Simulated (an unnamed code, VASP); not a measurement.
GeSb2Te4: VASP beside the unnamed code

The input INCAR:

```
PREC = Accurate ; ENCUT = 520
EDIFF = 1E-6 ; ISMEAR = 0
SIGMA = 0.15 ; LREAL = False
LASPH = True ; NELM = 60
ALGO = Fast ; ISIF = 2
LWAVE = False ; LCHARG = False
GGA = PE ; NBANDS = 33
KPAR = 4
```

File KPOINTS:

```
regular mesh
0
Gamma
  10 10 10
```

The input POSCAR:

```
GeSb2Te4
1.0
   -3.0583613243      3.0583613243      6.0658885736
    3.0583613243     -3.0583613243      6.0658885736
    3.0583613243      3.0583613243     -6.0658885736
Ge Sb Te
1 2 4
Direct
    0.0000000000      0.0000000000      0.0000000000
    0.5000000000      0.5000000000      0.0000000000
    0.2500000000      0.7500000000      0.5000000000
    0.4993624168      0.0034491840      0.4959132328
    0.2420481438      0.2461349110     -0.0040867672
    0.9924072000      0.4964939672      0.4959132328
    0.7497214730      0.7538082402     -0.0040867672
```

Input for the unnamed code:

```yaml
crystal:
  lattice:
    - [-3.0583613243, 3.0583613243, 6.0658885736]
    - [3.0583613243, -3.0583613243, 6.0658885736]
    - [3.0583613243, 3.0583613243, -6.0658885736]
  atoms:
    - { symbol: Ge, position: [0.0, 0.0, 0.0] }
    - { symbol: Sb, position: [0.5, 0.5, 0.0] }
    - { symbol: Sb, position: [0.25, 0.75, 0.5] }
    - { symbol: Te, position: [0.4993624168, 0.003449184, 0.4959132328] }
    - { symbol: Te, position: [0.2420481438, 0.246134911, -0.0040867672] }
    - { symbol: Te, position: [0.9924072, 0.4964939672, 0.4959132328] }
    - { symbol: Te, position: [0.749721473, 0.7538082402, -0.0040867672] }
basis:
  ecutwfc: 420
kpoints:
  mp_grid: { grid: [10, 10, 10] }
hamiltonian:
  xc: pbe
scf:
  occupations: { method: gaussian, width: 0.15 }
output:
  forces: true
  stress: true
  eigenvalues: true
```

Change from the starting cell: all Te atoms moved +0.025 Å, as atom 4 towards its neighbour atom 1 (Ge) at 3.059 Å.

Alike in both runs: task single point; functional PBE; k mesh 10 × 10 × 10; occupations gaussian, width 0.15 eV; no spin polarisation.

|  | VASP | unnamed code |
| --- | --- | --- |
| version | VASP 6.6.1 | unnamed code |
| potentials or method | VASP PAW PBE potentials, release 64 (Ge_d, Sb, Te) | scalar-relativistic, plane waves, PAW |
| plane-wave cutoff (eV) | 520 | 420 |
| valence electrons in the cell | 48 | 108 |

|  | VASP | unnamed code | unnamed code less VASP |
| --- | --- | --- | --- |
| gap on the k mesh at the Fermi level (eV) | none | none | - |
| pressure (GPa) | 0.0 | 0.0 | +0.02 |
| rms of the force components (eV/Å) | 0.018 | 0.019 | +0.0008 |

Atom by atom the forces differ by 0.001 eV/Å (rms over components). A gap of «none» marks a metal or a gap that the smearing closes. VASP's potentials hold 48 valence electrons a cell and the unnamed code's 108, so a difference there can come from the potentials and not from the codes.

Neither program's run includes spin-orbit coupling.

Run times:

|  | VASP | unnamed code |
| --- | --- | --- |
| wall time | not given | 286 s |
| run on | 4 cores (one MPI rank each) | 2 threads |
| processor | virtual AMD Turin | Intel Xeon at 2.5 GHz (Skylake/Cascade Lake) |
| launch command | `mpirun -np 4 vasp_std > vasp.out` | `dft run input.yaml --threads 2 --pin off --max-ram 5120MiB --backend cpu --events-out ev --progress --plain --runs-dir out` |

Each run was timed once on a shared host, so it is rough. A run may also have computed things that aren't shown. The unnamed code was a development build.
